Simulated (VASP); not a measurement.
# I in VASP: notebook, part 2 of 2

VASP 6.6.1. Earlier steps stand in the parts before.

## (4) Single point, PBE

This run uses another cell than the first one.

Input file INCAR:

```
SYSTEM = I
PREC = Accurate
ENCUT = 400
EDIFF = 1E-6
ISMEAR = 0
SIGMA = 0.1
LREAL = .False.
LASPH = .True.
NELM = 120
ALGO = Normal
ISIF = 2
LWAVE = .False.
LCHARG = .False.
LDIPOL = .True.
IDIPOL = 3
DIPOL = 0.5 0.5 0.294
GGA = PE
NBANDS = 10
GGA_COMPAT = .False.
NELMDL = -8
```

Input file KPOINTS:

```
Automatic mesh
0
Gamma
  6 6 1
  0 0 0
```

Input file POSCAR:

```
I
1.0
    2.2920886008     -2.2920886008      0.0000000000
    2.2920886008      2.2920886008      0.0000000000
    0.0000000000      0.0000000000     23.8000000000
I
1
Direct
    0.0000000000      0.0000000000      0.2941176471
```

Potentials or basis: VASP PAW PBE potentials, release 64 (I).

Run with:

```console
cat potpaw_PBE.64/I/POTCAR > POTCAR
mpirun -np 1 vasp_std > vasp.out
```

OUTCAR:

```text
SYSTEM = I
   PREC = Accurate
   ENCUT = 400
   EDIFF = 1E-6
   ISMEAR = 0
   LREAL = .False.
   LASPH = .True.
   NELM = 120
   ISIF = 2
   GGA = PE
   NELMDL = -8

 ion  position               nearest neighbor table
   1  0.000  0.000  0.294-

  LATTYP: Found a simple tetragonal cell.
 ALAT       =     3.2415027854
 C/A-ratio  =     7.3422734995

  Lattice vectors:

 A1 = (   2.2920886008,  -2.2920886008,   0.0000000000)
 A2 = (   2.2920886008,   2.2920886008,   0.0000000000)
 A3 = (   0.0000000000,   0.0000000000,  23.8000000000)

Analysis of symmetry for initial positions (statically):
=====================================================================
 Subroutine PRICEL returns:
 Original cell was already a primitive cell.

 Routine SETGRP: Setting up the symmetry group for a
 simple tetragonal supercell.

 Subroutine GETGRP returns: Found 16 space group operations
 (whereof  8 operations were pure point group operations)
 out of a pool of 16 trial point group operations.

The static configuration has the point symmetry C_4v.
 The point group associated with its full space group is D_4h.

Analysis of symmetry for dynamics (positions and initial velocities):
=====================================================================
 Subroutine PRICEL returns:
 Original cell was already a primitive cell.

 Routine SETGRP: Setting up the symmetry group for a
 simple tetragonal supercell.

 Subroutine GETGRP returns: Found 16 space group operations
 (whereof  8 operations were pure point group operations)
 out of a pool of 16 trial point group operations.

The dynamic configuration has the point symmetry C_4v.
 The point group associated with its full space group is D_4h.

 Subroutine INISYM returns: Found 16 space group operations
 (whereof  8 operations are pure point group operations),
 and found     1 'primitive' translations

----------------------------------------------------------------------------------------

                                     Primitive cell

  volume of cell :     250.0747

  direct lattice vectors                    reciprocal lattice vectors
     2.292088601 -2.292088601  0.000000000     0.218141655 -0.218141655  0.000000000
     2.292088601  2.292088601  0.000000000     0.218141655  0.218141655  0.000000000
     0.000000000  0.000000000 23.800000000     0.000000000  0.000000000  0.042016807

  length of vectors
     3.241502785  3.241502785 23.800000000     0.308498887  0.308498887  0.042016807

  position of ions in fractional coordinates (direct lattice)
     0.000000000  0.000000000  0.294117647

  ion indices of the primitive-cell ions
   primitive index   ion index
                 1           1

----------------------------------------------------------------------------------------

 KPOINTS: Automatic mesh

Automatic generation of k-mesh.
 Grid dimensions read from file:
 generate k-points for:    6    6    1

 Generating k-lattice:

[... 23 lines left out ...]
  0.333333  0.166667  0.000000      8.000000
  0.500000  0.166667  0.000000      4.000000
  0.333333  0.333333  0.000000      4.000000
  0.500000  0.333333  0.000000      4.000000
  0.500000  0.500000  0.000000      1.000000
   k-points           NKPTS =     10   k-points in BZ     NKDIM =     10   number of bands    NBANDS=     10
   number of dos      NEDOS =    301   number of ions     NIONS =      1
   total plane-waves  NPLWV =  92160
   dimension x,y,z NGX =    24 NGY =   24 NGZ =  160
   dimension x,y,z NGXF=    48 NGYF=   48 NGZF=  320
   ions per type =               1
   NGX,Y,Z   is equivalent  to a cutoff of  12.31, 12.31, 11.18 a.u.
   NGXF,Y,Z  is equivalent  to a cutoff of  24.62, 24.62, 22.35 a.u.
 SYSTEM =  I
   PREC   = accura    normal or accurate (medium, high low for compatibility)
   ISTART =      0    job   : 0-new  1-cont  2-samecut
   ICHARG =      2    charge: 1-file 2-atom 10-const
   ISPIN  =      1    spin polarized calculation?
   LNONCOLLINEAR =      F non collinear calculations
   LSORBIT =      F    spin-orbit coupling
   LASPH  =      T    aspherical Exc in radial PAW
   ENCUT  =  400.0 eV  29.40 Ry    5.42 a.u.   5.29  5.29 38.81*2*pi/ulx,y,z
   NELM   =    120;   NELMIN=  2; NELMDL= -8     # of ELM steps
   EDIFF  = 0.1E-05   stopping-criterion for ELM
   LREAL  =      F    real-space projection
   EDIFFG = 0.1E-04   stopping-criterion for IOM
   NSW    =      0    number of steps for IOM
   IBRION =     -1    ionic relax: 0-MD 1-quasi-New 2-CG
   NFREE  =      0    steps in history (QN), initial steepest desc. (CG)
   ISIF   =      2    stress and relaxation
   ISYM   =      2    0-nonsym 1-usesym 2-fastsym
   POTIM  = 0.5000    time-step for ionic-motion
   TEBEG  =    0.0;   TEEND  =   0.0 temperature during run
   PSTRESS=    0.0 pullay stress
   NELECT =       7.0000    total number of electrons
   NUPDOWN=      -1.0000    fix difference up-down
   EMIN   =  10.00;   EMAX   =-10.00  energy-range for DOS
   EFERMI =   0.00;   METHOD = LEGACY
   ISMEAR =     0;   SIGMA  =   0.10  broadening in eV -4-tet -1-fermi 0-gaus
   EFERMI_NEDOS =   21; number of points for ismear=-14 and -15
   IALGO  =     38    algorithm
   IMIX   =      4    mixing-type and parameters
     AMIX     =   0.40;   BMIX     =  1.00
     AMIX_MAG =   1.60;   BMIX_MAG =  1.00
  volume/ion in A,a.u.               =     250.07      1687.59
  Fermi-wavevector in a.u.,A,eV,Ry     =   0.497070  0.939326  3.361709  0.247079
  Thomas-Fermi vector in A             =   1.503359
   LORBIT       =      0    0 simple, 1 ext, 2 COOP (PROOUT), +10 PAW based schemes
   GGA     = PE    functional components
   LHFCALC =     F    Hartree Fock is set to
   AEXX    =    0.0000 exact exchange contribution
   IVDW    =     0    specifies the selected vdW correction
   LEPSILON=     F    determine dielectric tensor
   LRPA    =     F    only Hartree local field effects (RPA)
 non-spin polarized calculation
 Gauss-broadening in eV      SIGMA  =   0.10
  energy-cutoff  :      400.00
  volume of cell :      250.07
 maximum number of plane-waves:      4589
 NGX is ok and might be reduce to    24
   NGX = 11   NGY = 11   NGZ = 77

 number of electron       7.0000002 magnetization

 dipolmoment           0.000000      0.000000     -0.000001 electrons x Angstroem

 Free energy of the ion-electron system (eV)
  ---------------------------------------------------
  ext. energy  EPLUGINS =         0.00000000
  ---------------------------------------------------
  free energy    TOTEN  =        -1.34118099 eV

  energy without entropy =       -1.33102802  energy(sigma->0) =       -1.33610450

 E-fermi :  -4.4738     XC(G=0):  -1.7266

 val. band max:       -4.5221782082   @ k =   0.3333   0.1667   0.0000
 cond. band min:      -4.1924025256   @ k =   0.5000   0.1667   0.0000
 fundamental gap:      0.3297756826
 Fermi energy:        -4.4737869203

 k-point     1 :       0.0000    0.0000    0.0000
  band No.  band energies     occupation
      1     -17.7104      2.00000
      2      -7.0769      2.00000
      3      -3.2969      0.00000
      4      -3.2969      0.00000
      5       0.2868      0.00000
      6       1.2469      0.00000
      7       1.5264      0.00000
      8       2.2071      0.00000
      9       2.4018      0.00000
     10       3.1316      0.00000
[... 105 lines left out ...]
 k-point    10 :       0.5000    0.5000    0.0000
  band No.  band energies     occupation
      1     -15.1441      2.00000
      2      -7.9209      2.00000
      3      -7.9209      2.00000
      4      -4.6122      1.94973
      5       0.0145      0.00000
      6       3.4764      0.00000
      7       3.4764      0.00000
      8       5.9180      0.00000
      9       6.3892      0.00000
     10       7.4133      0.00000

------------------------ aborting loop because EDIFF is reached ----------------------------------------

 vacuum level on the upper side and lower side of the slab       (xc-potential included)        -0.141        -0.141

  FORCE on cell =-STRESS in cart. coord.  units (eV):
  Direction    XX          YY          ZZ          XY          YZ          ZX
  --------------------------------------------------------------------------------------
  -------------------------------------------------------------------------------------
  Total        0.0224676      0.0224676     -0.0032766      0.0000000      0.0000000      0.0000000
  in kB        0.1439455      0.1439455     -0.0209928      0.0000000      0.0000000      0.0000000
  external PRESSURE =       0.0889661 kB  Pullay stress =       0.0000000 kB

 VOLUME and BASIS-vectors are now :
 -----------------------------------------------------------------------------
  energy-cutoff  :      400.00
  volume of cell :      250.07
      direct lattice vectors                 reciprocal lattice vectors
     2.292088601 -2.292088601  0.000000000     0.218141655 -0.218141655  0.000000000
     2.292088601  2.292088601  0.000000000     0.218141655  0.218141655  0.000000000
     0.000000000  0.000000000 23.800000000     0.000000000  0.000000000  0.042016807

 POSITION                                       TOTAL-FORCE (eV/Angst)
 -----------------------------------------------------------------------------------
      0.00000      0.00000      7.00000         0.000000      0.000000      0.000000
 -----------------------------------------------------------------------------------
    total drift:                                0.000000     -0.000000     -0.000004

  FREE ENERGIE OF THE ION-ELECTRON SYSTEM (eV)
  ---------------------------------------------------
  free  energy   TOTEN  =        -1.3411809865 eV

  energy  without entropy=       -1.3310280227  energy(sigma->0) =       -1.33610450

 vacuum level on the upper side and lower side of the slab         1.362         1.362
```

stdout:

```text
POSCAR found type information on POSCAR I
 POSCAR found :  1 types and       1 ions
 scaLAPACK will be used
 LDA part: xc-table for (Slater+PW92), standard interpolation
 POSCAR, INCAR and KPOINTS ok, starting setup
 FFT: planning ... GRIDC
 FFT: planning ... GRID_SOFT
 FFT: planning ... GRID
 WAVECAR not read
 entering main loop
```

Wall time 32 s (1 thread of Intel Xeon 8481C, shared host); peak memory 0.27 GiB.

What came out:

```
Free energy            : -1.3412 eV
Band gap on the k mesh : zero (an odd number of electrons rules out a gap without spin polarisation)
```

Caveat: spin-orbit coupling is left out, which moves the levels of the heavy elements; an odd number of electrons without spin polarisation forces a metal; a magnetic or distorted state may lie lower.

## (5) Single point, PBE

Input file INCAR:

```
SYSTEM = I
PREC = Accurate ; ENCUT = 400
EDIFF = 1E-6 ; ISMEAR = 0
SIGMA = 0.2 ; LREAL = .False.
LASPH = .True. ; NELM = 120
ALGO = Normal ; ISIF = 2
LWAVE = .False. ; LCHARG = .False.
LDIPOL = .True. ; IDIPOL = 3
DIPOL = 0.5 0.5 0.294 ; GGA = PE
NBANDS = 22 ; GGA_COMPAT = .False.
NELMDL = -8
```

Input file KPOINTS:

```
Automatic mesh
0
Gamma
  4 4 1
  0 0 0
```

Input file POSCAR:

```
I
1.0
    4.5792685344     -4.5792685344      0.0000000000
    4.5792685344      4.5792685344      0.0000000000
    0.0000000000      0.0000000000     23.8000000000
I
4
Direct
    0.0000000000      0.0000000000      0.2941176471
    0.0000000000      0.5000000000      0.2941176471
    0.5000000000      0.0000000000      0.2941176471
    0.5000000000      0.5000000000      0.2941176471
```

Run with:

```console
cat potpaw_PBE.64/I/POTCAR > POTCAR
mpirun -np 1 vasp_std > vasp.out
```

It took 2.7 min on 1 thread of Intel Xeon 8481C, shared host; peak memory 0.59 GiB.

It converged, with:

| Quantity | Value |
| --- | --- |
| Free energy | -5.5288 eV |
| Band gap on the k mesh | zero (bands 14 and 15 overlap by 2.69 eV) |

Levels at points of the mesh, in eV from the Fermi level:
```csv
k point,band 11,band 12,band 13,band 14,band 15,band 16,band 17,band 18
"(0.00, 0.00, 0.00)",-1.67,-0.51,0.81,0.81,1.77,1.77,4.11,4.38
"(0.50, 0.00, 0.00)",-1.48,-1.48,-1.16,-1.16,1.25,1.25,5.27,5.27
"(0.50, 0.50, 0.00)",-2.11,-2.11,-1.87,-1.87,-1.87,-1.87,6.13,6.13
```

Caveat: spin-orbit coupling is left out, which moves the levels of the heavy elements.

## (6) Overview

| cell | k mesh | smearing | gap on the mesh (eV) |
| --- | --- | --- | --- |
| a = 3.172, b = 3.172, c = 23.800 Å, 1 atom, atomic positions A | 6 × 6 × 1 | gaussian 0.1 eV | none |
| a = 3.242, b = 3.242, c = 23.800 Å, 1 atom, atomic positions A | 18 × 18 × 1 | fermi-dirac 0.15 eV | none |
| a = 3.242, b = 3.242, c = 23.800 Å, 1 atom, atomic positions A | 6 × 6 × 1 | gaussian 0.1 eV | none |
| a = 6.476, b = 6.476, c = 23.800 Å, 4 atoms, atomic positions B | 4 × 4 × 1 | gaussian 0.2 eV | none |

Alike in all rows: task single point; level PBE; potentials or basis VASP PAW PBE potentials, release 64 (I); no spin polarisation; cutoff (eV) 400.

Caveats: spin-orbit coupling is left out, which moves the levels of the heavy elements; an odd number of electrons without spin polarisation forces a metal (at least some runs); a magnetic or distorted state may lie lower (at least some runs).

Absolute energies hang on the potentials; compare differences alone.

The gap in the log of VASP goes by the Fermi energy; the results here count the filled bands.